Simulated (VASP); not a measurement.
# BN (P6_3/mmc) in VASP: a series of runs, part 2 of 2

VASP 6.6.1. Earlier steps stand in the parts before.

### Step 4. Single point, PBE (8.85 Å³/atom)

This run uses another cell than the first one, of 8.85 Å³/atom.

The input, INCAR:

```
SYSTEM = BN
PREC = Accurate
ENCUT = 600
EDIFF = 1E-6
ISMEAR = -1
SIGMA = 0.02
LREAL = .False.
LASPH = .True.
NELM = 120
ALGO = Normal
ISIF = 2
LWAVE = .False.
LCHARG = .True.
GGA = PE
LELF = .True.
LVHAR = .True.
NBANDS = 16
GGA_COMPAT = .False.
```

The input, KPOINTS:

```
regular mesh
0
Gamma
  13 13 5
  0 0 0
```

The input, POSCAR:

```
BN
1.0
    2.5056714675      0.0000000000      0.0000000000
   -1.2528357338      2.1699751444      0.0000000000
    0.0000000000      0.0000000000      6.5088269066
B N
2 2
Direct
    0.3333333333      0.6666666667      0.2500000000
    0.6666666667      0.3333333333      0.7500000000
    0.3333333333      0.6666666667      0.7500000000
    0.6666666667      0.3333333333      0.2500000000
```

Potentials or basis: VASP PAW PBE potentials, release 64 (B, N).

Started as:

```bash
cat potpaw_PBE.64/B/POTCAR potpaw_PBE.64/N/POTCAR > POTCAR
mpirun -np 1 vasp_std > vasp.out
```

OUTCAR:

```text
SYSTEM = BN
   PREC = Accurate
   ENCUT = 600
   EDIFF = 1E-6
   ISMEAR = -1
   LREAL = .False.
   LASPH = .True.
   NELM = 120
   ISIF = 2
   GGA = PE

 ion  position               nearest neighbor table
   1  0.333  0.667  0.250-   4 1.45   4 1.45   4 1.45
   2  0.667  0.333  0.750-   3 1.45   3 1.45   3 1.45
   3  0.333  0.667  0.750-   2 1.45   2 1.45   2 1.45
   4  0.667  0.333  0.250-   1 1.45   1 1.45   1 1.45

  LATTYP: Found a hexagonal cell.
 ALAT       =     2.5056714675
 C/A-ratio  =     2.5976377953

  Lattice vectors:

 A1 = (   2.5056714675,   0.0000000000,   0.0000000000)
 A2 = (  -1.2528357338,   2.1699751444,   0.0000000000)
 A3 = (   0.0000000000,   0.0000000000,   6.5088269066)

Analysis of symmetry for initial positions (statically):
=====================================================================
 Subroutine PRICEL returns:
 Original cell was already a primitive cell.

 Routine SETGRP: Setting up the symmetry group for a
 hexagonal supercell.

 Subroutine GETGRP returns: Found 24 space group operations
 (whereof 12 operations were pure point group operations)
 out of a pool of 24 trial point group operations.

[... 172 lines left out ...]
 fundamental gap:      4.2575845321
 Fermi energy:         2.9060769626

 k-point     1 :       0.0000    0.0000    0.0000
  band No.  band energies     occupation
      1     -15.3830      2.00000
      2     -15.0407      2.00000
      3      -3.8676      2.00000
      4      -1.5267      2.00000
      5       1.0929      2.00000
      6       1.0929      2.00000
[... 433 lines left out ...]
      3      -3.0592      2.00000
      4      -1.2548      2.00000
      5      -0.6192      2.00000
      6      -0.5677      2.00000
[... 8 lines left out ...]
     15      15.8635      0.00000
     16      15.9730      0.00000

 [... further k-points ...]

------------------------ aborting loop because EDIFF is reached ----------------------------------------

  FORCE on cell =-STRESS in cart. coord.  units (eV):
  Direction    XX          YY          ZZ          XY          YZ          ZX
  --------------------------------------------------------------------------------------
  -------------------------------------------------------------------------------------
  Total        0.6414228      0.6414228      0.7608510     -0.0000000     -0.0000000      0.0000000
  in kB       29.0384440     29.0384440     34.4451922     -0.0000000     -0.0000000      0.0000000
  external PRESSURE =      30.8406934 kB  Pullay stress =       0.0000000 kB

 VOLUME and BASIS-vectors are now :
 -----------------------------------------------------------------------------
  energy-cutoff  :      600.00
  volume of cell :       35.39
      direct lattice vectors                 reciprocal lattice vectors
     2.505671468  0.000000000  0.000000000     0.399094619  0.230417386  0.000000000
    -1.252835734  2.169975144  0.000000000     0.000000000  0.460834772  0.000000000
     0.000000000  0.000000000  6.508826907     0.000000000  0.000000000  0.153637516

 POSITION                                       TOTAL-FORCE (eV/Angst)
 -----------------------------------------------------------------------------------
     -0.00000      1.44665      1.62721        -0.000000     -0.000000      0.000000
      1.25284      0.72333      4.88162         0.000000      0.000000      0.000000
     -0.00000      1.44665      4.88162        -0.000000      0.000000      0.000000
      1.25284      0.72333      1.62721         0.000000     -0.000000      0.000000
 -----------------------------------------------------------------------------------
    total drift:                               -0.000000      0.000000      0.000000

  FREE ENERGIE OF THE ION-ELECTRON SYSTEM (eV)
  ---------------------------------------------------
  free  energy   TOTEN  =       -35.1454516936 eV

  energy  without entropy=      -35.1454516936  energy(sigma->0) =      -35.14545169
```

Wall time 42 s (1 thread of Intel Xeon 8481C, shared host); peak memory 0.17 GiB.

Results:

```
Free energy            : -35.1455 eV
Pressure               : 3.1 GPa
Band gap on the k mesh : 4.26 eV (least direct gap 4.63 eV)
```

Caveat: the cell stands under pressure; this functional lacks dispersion, which binds layers or chains, so the pressure and a relaxed spacing across them are unreliable. A k mesh can miss the band edges.

### Step 5. Single point, PBE

This run uses another cell than the first one, of 9.22 Å³/atom.

The input, INCAR:

```
PREC     = Accurate       # precision mode
ENCUT    = 600            # plane-wave cutoff, eV
EDIFF    = 1E-6           # SCF threshold, eV
ISMEAR   = -1             # smearing method
SIGMA    = 0.02           # smearing width, eV
LREAL    = F              # projectors in reciprocal space
LASPH    = T              # aspherical terms in the spheres
NELM     = 120            # most SCF steps
ALGO     = Normal         # electronic algorithm
ISIF     = 2              # what is computed and relaxed
LWAVE    = F              # write WAVECAR
LCHARG   = T              # write CHGCAR
GGA      = PE             # functional
LELF     = T              # ELF
LVHAR    = T            
NBANDS   = 16             # bands
GGA_COMPAT= F
```

The input, KPOINTS:

```
regular mesh
0
Gamma
  13 13 5
```

The input, POSCAR:

```
BN
1.0
    2.5400000000      0.0000000000      0.0000000000
   -1.2700000000      2.1997045256      0.0000000000
    0.0000000000      0.0000000000      6.5980000000
B N
2 2
Direct
    0.3333333333      0.6666666667      0.2500000000
    0.6666666667      0.3333333333      0.7500000000
    0.3333333333      0.6666666667      0.7500000000
    0.6666666667      0.3333333333      0.2500000000
```

Started as:

```bash
cat potpaw_PBE.64/B/POTCAR potpaw_PBE.64/N/POTCAR > POTCAR
mpirun -np 1 vasp_std > vasp.out
```

Wall time 43 s (1 thread of Intel Xeon 8481C, shared host); peak memory 0.17 GiB.

It converged, with:

* Free energy: -35.1313 eV
* Pressure: -6.5 GPa
* Band gap on the k mesh: 4.21 eV (least direct gap 4.55 eV)

Stress tensor (GPa, compression positive):
```
-11.19   0.00   0.00
  0.00 -11.19   0.00
  0.00   0.00   2.81
```

Levels at points of the mesh, in eV from the valence-band top:
```csv
k point,band 6,band 7,band 8,band 9,band 10,band 11
"(0.00, 0.00, 0.00)",-1.43,-1.38,-1.38,5.24,10.17,11.14
```

Caveat: the stress differs along the axes, from -11 to 3 GPa; this functional lacks dispersion, which binds layers or chains, so the pressure and a relaxed spacing across them are unreliable.

### Step 6. Single point, PBE (z stretched by -1 %, then relaxed in part)

The input, INCAR:

```
SYSTEM = BN
PREC     = Accurate       ! precision mode
ENCUT    = 600            ! plane-wave cutoff, eV
EDIFF    = 1E-6           ! SCF threshold, eV
ISMEAR   = -1             ! smearing method
SIGMA    = 0.02           ! smearing width, eV
LREAL    = .False.        ! projectors in reciprocal space
LASPH    = .True.         ! aspherical terms in the spheres
NELM     = 120            ! most SCF steps
ALGO     = Normal         ! electronic algorithm
ISIF     = 2              ! what is computed and relaxed
LWAVE    = .False.        ! write WAVECAR
LCHARG   = .False.        ! write CHGCAR
GGA      = PE             ! functional
NBANDS   = 16             ! bands
GGA_COMPAT= .False.
```

The input, KPOINTS:

```
Automatic mesh
0
Gamma
  13 13 5
  0 0 0
```

Changes to POSCAR since step 5:

```diff
@@ -4,3 +4,3 @@
    -1.2700000000      2.1997045256      0.0000000000
-    0.0000000000      0.0000000000      6.5980000000
+    0.0000000000      0.0000000000      6.5320200000
 B N
```

Potentials or basis: VASP PAW PBE potentials, release 64 (B, N).

Started as:

```bash
cat potpaw_PBE.64/B/POTCAR potpaw_PBE.64/N/POTCAR > POTCAR
mpirun -np 1 vasp_std > vasp.out
```

Run time: 22 s. Hardware: 1 thread of Intel Xeon 8481C, shared host; peak memory 0.17 GiB.

It converged, with:

| Item | Value |
| --- | --- |
| Free energy | -35.1238 eV |
| Pressure | -6.5 GPa |
| Band gap on the k mesh | 4.19 eV (least direct gap 4.53 eV) |

Stress tensor (GPa, compression positive):
```
-11.29   0.00   0.00
  0.00 -11.29   0.00
  0.00   0.00   3.17
```

Levels at points of the mesh, in eV from the valence-band top:
| k point | band 4 | band 5 | band 6 | band 7 | band 8 | band 9 | band 10 | band 11 | band 12 | band 13 |
| --- | --- | --- | --- | --- | --- | --- | --- | --- | --- | --- |
| (0.00, 0.00, 0.00) | -3.80 | -1.43 | -1.43 | -1.38 | -1.38 | 5.30 | 10.28 | 11.14 | 11.14 | 11.28 |

Caveat: the cell differs from its parent crystal (z stretched by -1 %, then relaxed in part); the stress differs along the axes, from -11 to 3 GPa; this functional lacks dispersion, which binds layers or chains, so the pressure and a relaxed spacing across them are unreliable. A k mesh can miss the band edges.

### Step 7. Summary

| cell | gap on the mesh (eV) | pressure (GPa) |
| --- | --- | --- |
| a = 2.488, b = 2.488, c = 6.463 Å, angles 90.0, 90.0, 120.0°, 4 atoms | 4.28 | 8.6 |
| a = 2.540, b = 2.540, c = 6.796 Å, angles 90.0, 90.0, 120.0°, 4 atoms | 4.25 | -6.6 |
| a = 2.506, b = 2.506, c = 6.509 Å, angles 90.0, 90.0, 120.0°, 4 atoms | 4.26 | 3.1 |
| a = 2.540, b = 2.540, c = 6.598 Å, angles 90.0, 90.0, 120.0°, 4 atoms | 4.21 | -6.5 |
| a = 2.540, b = 2.540, c = 6.532 Å, angles 90.0, 90.0, 120.0°, 4 atoms | 4.19 | -6.5 |

Alike in all rows: task single point; level PBE; potentials or basis VASP PAW PBE potentials, release 64 (B, N); no spin polarisation; k mesh 13 × 13 × 5; cutoff (eV) 600; smearing fermi-dirac 0.02 eV.

Caveats: this functional lacks dispersion, which binds layers or chains, so the pressure and a relaxed spacing across them are unreliable; the stress differs along the axes, from -11 to 3 GPa (at least some runs); the stress differs along the axes, from 4 to 11 GPa (at least some runs); the stress differs along the axes, from -11 to 2 GPa (at least some runs); the cell stands under pressure (at least some runs).

Absolute energies hang on the potentials; compare differences alone.
